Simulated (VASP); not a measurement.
# Sb2TeO4 (Cmmm) in VASP: a series of runs, part 2 of 2

VASP 6.6.1. The steps go on from the part before.

### 3 Single point, PBE

This run uses another cell than the first one, of 17.51 Å³/atom.

The input, INCAR:

```
SYSTEM = Sb2TeO4
PREC = Accurate
ENCUT = 600
EDIFF = 1E-6
ISMEAR = 0
SIGMA = 0.15
LREAL = .FALSE.
LASPH = .TRUE.
NELM = 120
ALGO = Normal
ISIF = 2
LWAVE = .FALSE.
LCHARG = .FALSE.
GGA = PE
NBANDS = 29
GGA_COMPAT = .FALSE.
```

The input, KPOINTS:

```
Automatic mesh
0
G
  2 2 3
  0 0 0
```

The input, POSCAR:

```
Sb2TeO4
1.0
    3.4647452129     -4.8319907509      0.0000000000
    3.4647452129      4.8319907509      0.0000000000
    0.0000000000      0.0000000000      3.6610368909
Sb Te O
2 1 4
Direct
    0.0000000000      0.5000000000      0.5000000000
    0.5000000000      0.0000000000      0.5000000000
    0.0000000000      0.0000000000      0.0000000000
    0.2041491500      0.2041491500      0.5000000000
    0.7958508500      0.7958508500      0.5000000000
    0.7556888168      0.2443111832      0.0000000000
    0.2443111832      0.7556888168      0.0000000000
```

Potentials or basis: VASP PAW PBE potentials, release 64 (Sb, Te, O).

Run with:

```bash
> cat potpaw_PBE.64/Sb/POTCAR potpaw_PBE.64/Te/POTCAR potpaw_PBE.64/O/POTCAR > POTCAR
> mpirun -np 1 vasp_std > vasp.out
```

OUTCAR:

```text
SYSTEM = Sb2TeO4
   PREC = Accurate
   ENCUT = 600
   EDIFF = 1E-6
   ISMEAR = 0
   LREAL = .FALSE.
   LASPH = .TRUE.
   NELM = 120
   ISIF = 2
   GGA = PE

 ion  position               nearest neighbor table
   1  0.000  0.500  0.500-   4 2.44   5 2.44   6 2.52   7 2.52   6 2.52   7 2.52   2 3.46   2 3.46
                             3 3.49   3 3.49   3 3.49   3 3.49
   2  0.500  0.000  0.500-   4 2.44   5 2.44   6 2.52   7 2.52   6 2.52   7 2.52   1 3.46   1 3.46
                             3 3.49   3 3.49   3 3.49   3 3.49
   3  0.000  0.000  0.000-   4 2.31   5 2.31   4 2.31   5 2.31   6 2.36   7 2.36   1 3.49   2 3.49
                             1 3.49   2 3.49   1 3.49   1 3.49   2 3.49   2 3.49
   4  0.204  0.204  0.500-   3 2.31   3 2.31   1 2.44   2 2.44
   5  0.796  0.796  0.500-   3 2.31   3 2.31   1 2.44   2 2.44
   6  0.756  0.244  0.000-   3 2.36   2 2.52   1 2.52   1 2.52   2 2.52
   7  0.244  0.756  0.000-   3 2.36   2 2.52   1 2.52   1 2.52   2 2.52

  LATTYP: Found a base centered orthorhombic cell.
 ALAT       =     6.9294904258
 B/A-ratio  =     1.3946164736
 C/A-ratio  =     0.5283270004

  Lattice vectors:

 A1 = (   3.4647452129,  -4.8319907509,   0.0000000000)
 A2 = (   3.4647452129,   4.8319907509,   0.0000000000)
[... 175 lines left out ...]
 k-point     1 :       0.0000    0.0000    0.0000
  band No.  band energies     occupation
      1     -13.4202      2.00000
      2     -12.3602      2.00000
      3     -12.0698      2.00000
      4     -12.0554      2.00000
      5      -4.6115      2.00000
      6      -4.2056      2.00000
[... 181 lines left out ...]
     28      10.5283      0.00000
     29      12.1381      0.00000

------------------------ aborting loop because EDIFF is reached ----------------------------------------

  FORCE on cell =-STRESS in cart. coord.  units (eV):
  Direction    XX          YY          ZZ          XY          YZ          ZX
  --------------------------------------------------------------------------------------
  -------------------------------------------------------------------------------------
  Total       -0.5767768     -0.9317939     -0.3058795     -0.0000000      0.0000000      0.0000000
  in kB       -7.5385337    -12.1786445     -3.9978773     -0.0000000      0.0000000      0.0000000
  external PRESSURE =      -7.9050185 kB  Pullay stress =       0.0000000 kB

 VOLUME and BASIS-vectors are now :
 -----------------------------------------------------------------------------
  energy-cutoff  :      600.00
  volume of cell :      122.58
      direct lattice vectors                 reciprocal lattice vectors
     3.464745213 -4.831990751  0.000000000     0.144310756 -0.103477019  0.000000000
     3.464745213  4.831990751  0.000000000     0.144310756  0.103477019  0.000000000
     0.000000000  0.000000000  3.661036891     0.000000000  0.000000000  0.273146660

 POSITION                                       TOTAL-FORCE (eV/Angst)
 -----------------------------------------------------------------------------------
      1.73237      2.41600      1.83052         0.000000      0.000000      0.000000
      1.73237     -2.41600      1.83052         0.000000      0.000000      0.000000
      0.00000      0.00000      0.00000         0.000000      0.000000      0.000000
      1.41465      0.00000      1.83052        -0.009145      0.000000      0.000000
      5.51484      0.00000      1.83052         0.009145      0.000000     -0.000000
      3.46475     -2.47097      0.00000         0.000000     -0.070907      0.000000
      3.46475      2.47097      0.00000         0.000000      0.070907      0.000000
 -----------------------------------------------------------------------------------
    total drift:                               -0.000000     -0.000000     -0.000000

  FREE ENERGIE OF THE ION-ELECTRON SYSTEM (eV)
  ---------------------------------------------------
  free  energy   TOTEN  =       -34.9824348244 eV

  energy  without entropy=      -34.9508928709  energy(sigma->0) =      -34.96666385
```

OSZICAR:

```text
N       E                     dE             d eps       ncg     rms          rms(c)
DAV:   1     0.290769238943E+03    0.29077E+03   -0.18962E+04   348   0.135E+03
DAV:   2    -0.959883774480E+01   -0.30037E+03   -0.28931E+03   451   0.260E+02
DAV:   3    -0.411718564934E+02   -0.31573E+02   -0.30984E+02   406   0.934E+01
DAV:   4    -0.417826081498E+02   -0.61075E+00   -0.60851E+00   384   0.142E+01
DAV:   5    -0.417929199230E+02   -0.10312E-01   -0.10309E-01   423   0.184E+00    0.235E+01
DAV:   6    -0.357219945967E+02    0.60709E+01   -0.33661E+01   374   0.360E+01    0.129E+01
DAV:   7    -0.350383647094E+02    0.68363E+00   -0.47581E+00   348   0.127E+01    0.198E+01
DAV:   8    -0.351192307168E+02   -0.80866E-01   -0.27014E-01   384   0.292E+00    0.213E+01
DAV:   9    -0.352668269578E+02   -0.14760E+00   -0.11177E+00   358   0.736E+00    0.601E+00
DAV:  10    -0.350058172680E+02    0.26101E+00   -0.39997E-01   402   0.503E+00    0.580E+00
DAV:  11    -0.349924459546E+02    0.13371E-01   -0.11150E-01   348   0.187E+00    0.359E+00
DAV:  12    -0.349875924936E+02    0.48535E-02   -0.67545E-03   408   0.500E-01    0.206E+00
DAV:  13    -0.349826770251E+02    0.49155E-02   -0.13288E-02   363   0.674E-01    0.246E-01
DAV:  14    -0.349825054754E+02    0.17155E-03   -0.98204E-04   410   0.174E-01    0.923E-02
DAV:  15    -0.349824553556E+02    0.50120E-04   -0.37898E-04   371   0.119E-01    0.202E-01
DAV:  16    -0.349824346365E+02    0.20719E-04   -0.92573E-05   373   0.592E-02    0.342E-02
DAV:  17    -0.349824348244E+02   -0.18785E-06   -0.36967E-06   376   0.109E-02
   1 F= -.34982435E+02 E0= -.34966664E+02  d E =-.315420E-01
```

It took 26 s on 1 thread of Intel Xeon 8481C, shared host; peak memory 0.26 GiB.

Results:

```yaml
Free_energy: -34.9824 eV
Pressure: -0.8 GPa
Largest_force: 0.071 eV/Å
Band_gap_on_the_k_mesh: zero (bands 20 and 21 overlap by 1.56 eV)
```

Forces on the atoms (eV/Å):
```
Sb   0.000  0.000  0.000
Sb   0.000  0.000  0.000
Te   0.000  0.000  0.000
O   -0.009  0.000  0.000
O    0.009  0.000  0.000
O    0.000 -0.071  0.000
O    0.000  0.071  0.000
```

Caveat: the k points lie up to 0.57 Å⁻¹ apart, too coarse for converged energies and pressures of a metal; spin-orbit coupling is left out, which moves the levels of the heavy elements.
